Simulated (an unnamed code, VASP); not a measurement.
Two plane-wave programs on ZnCd2Se2S

```
CELL_PARAMETERS angstrom
2.10043 1.21268 10.36447
-2.10043 1.21268 10.36447
0.00000 -2.42537 10.36447
ATOMIC_POSITIONS crystal
Zn 0.26445 0.26445 0.26445
Cd 0.81810 0.81810 0.81810
Cd 0.04175 0.04175 0.04175
Se 0.18461 0.18461 0.18461
Se 0.95549 0.95549 0.95549
S 0.73591 0.73591 0.73591
```

Alike in both runs: task single point; functional PBE; k mesh 6 × 6 × 6; occupations gaussian, width 0.1 eV; no spin polarisation.

```csv
,VASP,unnamed code
version,VASP 6.6.1,unnamed code
potentials or method,"VASP PAW PBE potentials, release 64 (Zn, Cd, Se, S)","scalar-relativistic, plane waves, PAW"
plane-wave cutoff (eV),520,420
valence electrons in the cell,54,90
```

VASP gave:

* gap on the k mesh at the Fermi level (eV): 0.67
* least direct gap on the mesh (eV): 0.67
* pressure (GPa): 0.3
* rms of the force components (eV/Å): 0.005

Which values does the unnamed code return?

gap on the k mesh at the Fermi level (eV): 0.67; least direct gap on the mesh (eV): 0.67; pressure (GPa): 0.0; rms of the force components (eV/Å): 0.001.

Atom by atom the forces differ by 0.005 eV/Å (rms over components). VASP's potentials hold 54 valence electrons a cell and the unnamed code's 90, so a difference there can come from the potentials and not from the codes.

Time and hardware:

|  | VASP | unnamed code |
| --- | --- | --- |
| wall time | not given | 3.5 s |
| run on | 1 core | 4 threads |
| processor | AMD EPYC 9R45 (Zen 5) | Intel Xeon 6975P-C (Granite Rapids) |
| launch command | `mpirun -np 1 vasp_std > vasp.out` | `dft run input.yaml --threads 4 --pin off --max-ram 8192MiB --backend cpu --events-out ev --progress --plain --runs-dir out` |

Each run was timed once on a host shared with other jobs, which can slow it. A time includes anything else that the run computed. The unnamed code was a development build. These times show the scale of the cost.
